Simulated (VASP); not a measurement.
Wanted: the native input for a VASP 6.6.1 run.

- Task: single point
- Functional: PBE
- Potentials or basis: VASP PAW PBE potentials, release 64 (N)
- Cutoff: 520 eV
- k mesh: 3 × 3 × 3
- Occupations: gaussian, width 0.1 eV
- Spin: no spin polarisation
- Dipole correction: no
- Further INCAR settings: ALGO = Normal; EDIFF = 1e-06; NBANDS = 30

The structure of N lies in POSCAR:

```
N
1.0
    5.7430630300      0.0426845600      0.0296895400
    0.0426845600      5.5432556700     -0.0636518800
    0.0296895400     -0.0636518800      5.7272734800
N
8
Direct
    0.0130361057      0.0904281186      0.0057912170
    0.4672035007      0.9448677433      0.5552994042
    0.5900845139      0.3869324989      0.9173062298
    0.9212514693      0.5955983409      0.4693199009
    0.9132922568      0.9206922082      1.0294084233
    0.5999992523      0.0531050034      0.4476900816
    0.4658893050      0.5433060276     -0.0462594619
    0.0414632466      0.4438136846      0.5016908239
```

These files were run (other wordings do the same):

INCAR

```
SYSTEM = N
PREC = Accurate
ENCUT = 520
EDIFF = 1E-6
ISMEAR = 0
SIGMA = 0.1
LREAL = .FALSE.
LASPH = .TRUE.
NELM = 120
ALGO = Normal
ISIF = 2
LWAVE = .FALSE.
LCHARG = .TRUE.
GGA = PE
LELF = .TRUE.
LVHAR = .TRUE.
NBANDS = 30
GGA_COMPAT = .FALSE.
```

KPOINTS

```
Automatic mesh
0
G
  3 3 3
  0 0 0
```

Potentials or basis: VASP PAW PBE potentials, release 64 (N).

The run is started by

```console
$ cat potpaw_PBE.64/N/POTCAR > POTCAR
$ mpirun -np 1 vasp_std > vasp.out
```

It gave:

```json
{
  "Pressure": "-1.8 GPa",
  "Largest force": "5.914 eV/Å",
  "Band gap on the k mesh": "6.63 eV"
}
```

Caveat: the standard files for N, O and F lose accuracy on very short bonds; this functional lacks dispersion, which holds the molecules together, so the pressure and a relaxed volume are unreliable; forces of over 1 eV/Å act on the atoms, so gaps and moduli don't describe the material at rest.

Run time: 93 s on 1 thread of Intel Xeon 8481C, on a shared host, peak memory 0.29 GiB.
